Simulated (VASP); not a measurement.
Input of a VASP 6.6.1 run:

The input POSCAR:

```
Si
1.0
    3.8195122907      0.0000000000      0.0000000000
   -1.9097561454      3.3077946738      0.0000000000
    0.0000000000      0.0000000000      6.3213044081
Si
4
Direct
    0.3333333333      0.6666666667      0.0630908785
    0.6666666667      0.3333333333      0.5630908785
    0.3333333333      0.6666666667      0.4369091215
    0.6666666667      0.3333333333      0.9369091215
```

INCAR.step1

```
ALGO     = Normal         # electronic algorithm
EDIFF    = 1E-4           # SCF threshold, eV
ENCUT    = 600            # plane-wave cutoff, eV
GGA      = PE             # functional
ISMEAR   = 0              # smearing method
LASPH    = T              # aspherical terms in the spheres
LCHARG   = F              # write CHGCAR
LREAL    = F              # projectors in reciprocal space
LWAVE    = T              # write WAVECAR
NELM     = 100            # most SCF steps
PREC     = Accurate       # precision mode
SIGMA    = 0.02           # smearing width, eV
```

INCAR.step2

```
ALGO     = Normal         # electronic algorithm
EDIFF    = 1E-7           # SCF threshold, eV
EDIFFG   = -0.008         # ionic threshold
ENCUT    = 600            # plane-wave cutoff, eV
IBRION   = 2              # ionic algorithm
ISIF     = 3              # what is computed and relaxed
ISMEAR   = 0              # smearing method
ISTART   = 1            
LASPH    = T              # aspherical terms in the spheres
LCHARG   = F              # write CHGCAR
LMIXTAU  = T            
LREAL    = F              # projectors in reciprocal space
LWAVE    = F              # write WAVECAR
METAGGA  = R2SCAN         # meta-GGA
NELM     = 100            # most SCF steps
NSW      = 70             # ionic steps
PREC     = Accurate       # precision mode
PSTRESS  = 10.0         
SIGMA    = 0.02           # smearing width, eV
```

The input KPOINTS:

```
k-points
0
Gamma
  12 12 6
```

Potentials or basis: VASP PAW PBE potentials, release 64 (Si).

Launch:

```bash
$ cat potpaw_PBE.64/Si/POTCAR > POTCAR
$ cp INCAR.step1 INCAR
$ mpirun -np 1 vasp_std > vasp.out
$ cp INCAR.step2 INCAR
$ mpirun -np 1 vasp_std > vasp.out
```

Question: Predict the band gap on the k mesh.

Answer: 0.60 eV (least direct gap 1.41 eV).

Question: What does it give for the relaxed cell?

Answer: a = 3.816 Å, b = 3.816 Å, c = 6.316 Å, α = 90.00°, β = 90.00°, γ = 120.00°.

Question: Predict the space group after relaxing (to 0.1 Å).

Answer: P6_3/mmc (No. 194).

Question: What does it give for the relaxed volume?

Answer: 19.91 Å³/atom.

Final structure:
```cif
data_structure
_symmetry_space_group_name_H-M 'P 1'
_symmetry_Int_Tables_number 1
_cell_length_a 3.8160
_cell_length_b 3.8160
_cell_length_c 6.3157
_cell_angle_alpha 90.000
_cell_angle_beta 90.000
_cell_angle_gamma 120.000
_cell_volume 79.65
loop_
_atom_site_label
_atom_site_type_symbol
_atom_site_fract_x
_atom_site_fract_y
_atom_site_fract_z
_atom_site_occupancy
Si1 Si 0.33333 0.66667 0.06309 1
Si2 Si 0.66667 0.33333 0.56309 1
Si3 Si 0.33333 0.66667 0.43691 1
Si4 Si 0.66667 0.33333 0.93691 1
```

Caveat: the cell is relaxed towards a set pressure, so the run minimises the enthalpy, not the energy; the PAW data sets were made with another functional, which shifts forces and pressure a little. A k mesh can miss the band edges.

Time and hardware: the r2SCAN cell relaxation behind this (4 atoms in its input) took 14 min of wall time on one MPI rank of Intel Xeon 8259CL. The host was shared with other jobs, which can slow a run.
